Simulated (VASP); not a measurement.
SiC:

```
Si C
1.0
     3.21921    0.00000    0.00000
     0.00000    3.21921    0.00000
     0.00000    0.00000    4.06775
Si C
2 2
Direct
  0.00000 0.50000 0.23510
  0.50000 0.00000 0.76490
  0.00000 0.00000 0.00000
  0.50000 0.50000 0.00000
```

* Program: VASP 6.6.1
* Task: relaxation of cell and atoms
* Functional: PBE
* Potentials or basis: VASP PAW PBE potentials, release 64 (Si, C_h)
* Cutoff: 1300 eV
* k mesh: 6 × 6 × 4
* Occupations: gaussian, width 0.1 eV
* Spin: no spin polarisation

At the start: pressure 33.5 GPa; volume 10.54 Å³/atom.

Q: Where does the relaxation end?

A: Over 19 steps the energy falls by 205.2 meV/atom and the volume is 11.65 Å³/atom (+10.6 %); space group P4/nmm (No. 129, to 0.1 Å) before and after.

The path:
| step | energy change (eV) | largest force (eV/Å) | pressure (GPa) | volume (Å³) |
| --- | --- | --- | --- | --- |
| 1 | 0.0000 | 3.0429 | 33.48 | 42.16 |
| 2 | 0.0793 | 2.1846 | -19.31 | 57.06 |
| 3 | -0.7597 | 0.0692 | -1.22 | 48.50 |
| 4 | -0.7608 | 0.1409 | -0.45 | 48.28 |
| 5 | -0.7608 | 0.1832 | 0.02 | 48.15 |
| 6 | -0.7834 | 0.1891 | -0.45 | 48.14 |
| 7 | -0.7958 | 0.0477 | -0.85 | 48.11 |
| 8 | -0.7987 | 0.0230 | -1.11 | 48.10 |
| 9 | -0.8033 | 0.0141 | -1.50 | 48.07 |
| 10 | -0.8040 | 0.0072 | -1.68 | 48.06 |
| 11 | -0.8100 | 0.4077 | 1.20 | 46.87 |
| 12 | -0.8101 | 0.3779 | 0.95 | 46.97 |
| 13 | -0.8133 | 0.3922 | 1.36 | 46.68 |
| 14 | -0.8113 | 0.2953 | 2.86 | 45.81 |
| 15 | -0.8150 | 0.3309 | 1.98 | 46.31 |
| 16 | -0.8188 | 0.1938 | 1.16 | 46.44 |
| 17 | -0.8206 | 0.0219 | 0.01 | 46.62 |
| 18 | -0.8206 | 0.0273 | 0.05 | 46.61 |
| 19 | -0.8207 | 0.0240 | 0.02 | 46.62 |

Final structure:
```
Si C
1.0
     3.24797    0.00000    0.00000
     0.00000    3.24797    0.00000
     0.00000    0.00000    4.41887
Si C
2 2
Direct
  0.00000 0.50000 0.26462
  0.50000 0.00000 0.73538
  0.00000 0.00000 0.00000
  0.50000 0.50000 0.00000
```

Caveat: the k points lie up to 0.36 Å⁻¹ apart in the final cell, too coarse for converged energies and pressures of a metal.

Run time: the PBE cell relaxation behind this (4 atoms in its input) needed 5.3 min (wall time) on one MPI rank of Intel Xeon 6975P-C (Granite Rapids). The command was `mpirun -np 1 vasp_std > vasp.out`. The host was shared with other jobs, which can slow a run.
